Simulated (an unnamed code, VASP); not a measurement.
One calculation of SbAsN2, two programs

INCAR

```
ALGO     = Normal         # electronic algorithm
EDIFF    = 1E-7           # SCF threshold, eV
EDIFFG   = -0.01          # ionic threshold
ENCUT    = 600            # plane-wave cutoff, eV
GGA      = PE             # functional
IBRION   = 2              # ionic algorithm
ISIF     = 3              # what is computed and relaxed
ISMEAR   = 0              # smearing method
LASPH    = T              # aspherical terms in the spheres
LCHARG   = F              # write CHGCAR
LREAL    = F              # projectors in reciprocal space
LWAVE    = F              # write WAVECAR
NELM     = 100            # most SCF steps
NSW      = 100            # ionic steps
PREC     = Accurate       # precision mode
SIGMA    = 0.1            # smearing width, eV
```

Contents of KPOINTS:

```
k-points
0
Gamma
  16 16 8
```

The input POSCAR:

```
SbAsN2
1.0
    2.9983136844      0.0000000000      0.0000000000
    0.0000000000      2.9983136844      0.0000000000
    0.0000000000      0.0000000000      6.4137391348
Sb As N
1 1 2
Direct
    0.0000000000      0.0000000000      0.0000000000
    0.5000000000      0.5000000000      0.5000000000
    0.5000000000      0.5000000000      0.8111424408
    0.5000000000      0.5000000000      0.1888575592
```

Input for the unnamed code:

```yaml
crystal:
  lattice:
    - [2.9983136844, 0.0, 0.0]
    - [0.0, 2.9983136844, 0.0]
    - [0.0, 0.0, 6.4137391348]
  atoms:
    - { symbol: Sb, position: [0.0, 0.0, 0.0] }
    - { symbol: As, position: [0.5, 0.5, 0.5] }
    - { symbol: "N", position: [0.5, 0.5, 0.8111424408] }
    - { symbol: "N", position: [0.5, 0.5, 0.1888575592] }
basis:
  ecutwfc: 420
kpoints:
  mp_grid: { grid: [16, 16, 8] }
hamiltonian:
  xc: pbe
scf:
  occupations: { method: gaussian, width: 0.1 }
output:
  forces: true
  stress: true
  eigenvalues: true
  write_density: true
  write_potential: true
  elf: true
  volumetric_format: npy
relax:
  adjacent_minimum: "off"
  f_tol: 0.01
  max_steps: 80
  cell: { stress_tol: 0.05 }
```

Alike in both runs: task relaxation of cell and atoms; functional PBE; k mesh 16 × 16 × 8; occupations gaussian, width 0.1 eV; no spin polarisation.

```csv
,VASP,unnamed code
version,VASP 6.6.1,unnamed code
potentials or method,"VASP PAW PBE potentials, release 64 (Sb, As, N)","scalar-relativistic, plane waves, PAW"
plane-wave cutoff (eV),600,420
valence electrons in the cell,20,40
```

The unnamed code gave:

```
gap on the k mesh at the Fermi level, each at its own relaxed structure (eV)  : none
relaxed volume (Å³/atom)                                                      : 14.67
relaxed length of the cell vector where the two differ most in proportion (Å) : 3.048
```

Estimate VASP's values.

gap on the k mesh at the Fermi level, each at its own relaxed structure (eV): none; relaxed volume (Å³/atom): 14.55; relaxed length of the cell vector where the two differ most in proportion (Å): 3.030.

A gap of «none» marks a metal or a gap that the smearing closes. VASP's potentials hold 20 valence electrons a cell and the unnamed code's 40, so a difference there can come from the potentials and not from the codes.

Neither program's run includes spin-orbit coupling.

Cost of the runs:

|  | unnamed code | VASP |
| --- | --- | --- |
| wall time | 206 s | not given |
| run on | 1 thread | 1 core |
| processor | Intel Xeon at 2.7 GHz | Intel Xeon 6975P-C (Granite Rapids) |
| launch command | `dft run input.yaml --threads 1 --pin off --max-ram 2560MiB --backend cpu --events-out ev --progress --plain --runs-dir out` | `mpirun -np 1 vasp_std > vasp.out` |

Each time is that of a single run on a host shared with other jobs, which can slow it. The unnamed code's time covers its whole relaxation, of 10 steps. The unnamed code was a development build. These times show the scale of the cost.
